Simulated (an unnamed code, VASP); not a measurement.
## Two plane-wave programs on Rb

The input INCAR:

```
SYSTEM = Rb
AGGAC = 1.0
AGGAX = 1.0
ALDAC = 0.0
ALDAX = 1.0
ALGO = Normal
EDIFF = 1E-7
ENCUT = 520
GGA = B5
ISIF = 2
ISMEAR = -1
LASPH = .True.
LCHARG = .True.
LELF = .True.
LREAL = .False.
LVHAR = .True.
LWAVE = .False.
NBANDS = 20
NELM = 60
PREC = Accurate
SIGMA = 0.1
```

The input KPOINTS:

```
k-points
0
Gamma
  6 6 9
  0 0 0
```

File POSCAR:

```
Rb
1.0
    8.5363701855      0.0000000000      0.0000000000
   -4.2681850928      7.3927134368      0.0000000000
    0.0000000000      0.0000000000      5.1295210194
Rb
3
Direct
    1.0000000000      0.0000000000      1.0000000000
    0.3333333333      0.6666666667      0.5000000000
    0.6666666667      0.3333333333      0.5000000000
```

Input for the unnamed code:

```yaml
crystal:
  lattice:
    - [8.5363701855, 0.0, 0.0]
    - [-4.2681850928, 7.3927134368, 0.0]
    - [0.0, 0.0, 5.1295210194]
  atoms:
    - { symbol: Rb, position: [1.0, 0.0, 1.0] }
    - { symbol: Rb, position: [0.3333333333, 0.6666666667, 0.5] }
    - { symbol: Rb, position: [0.6666666667, 0.3333333333, 0.5] }
hamiltonian:
  xc: blyp
  pseudopotentials:
    kind: paw
    paw:
      Rb: "pseudopotentials/Rb.paw"
basis:
  ecutwfc: 420
  fft_grid_basis: typed
kpoints:
  mp_grid: { grid: [6, 6, 9], shift: [0, 0, 0] }
magnetization:
  spin_polarized: false
scf:
  occupations: { method: fermi_dirac, width: 0.1 }
output:
  stress: true
```

Alike in both runs: task single point; functional BLYP; k mesh 6 × 6 × 9; occupations fermi-dirac, width 0.1 eV; no spin polarisation.

|  | VASP | unnamed code |
| --- | --- | --- |
| version | VASP 6.6.1 | unnamed code |
| potentials or method | VASP PAW PBE potentials, release 64 (Rb_sv) | plane waves (420 eV) with PAW, scalar-relativistic |
| plane-wave cutoff (eV) | 520 | 420 |
| valence electrons in the cell | 27 | 27 |

|  | VASP | unnamed code | unnamed code less VASP |
| --- | --- | --- | --- |
| pressure (GPa) | -0.2 | -0.2 | 0.00 |

VASP's potentials were made for PBE, not for BLYP.
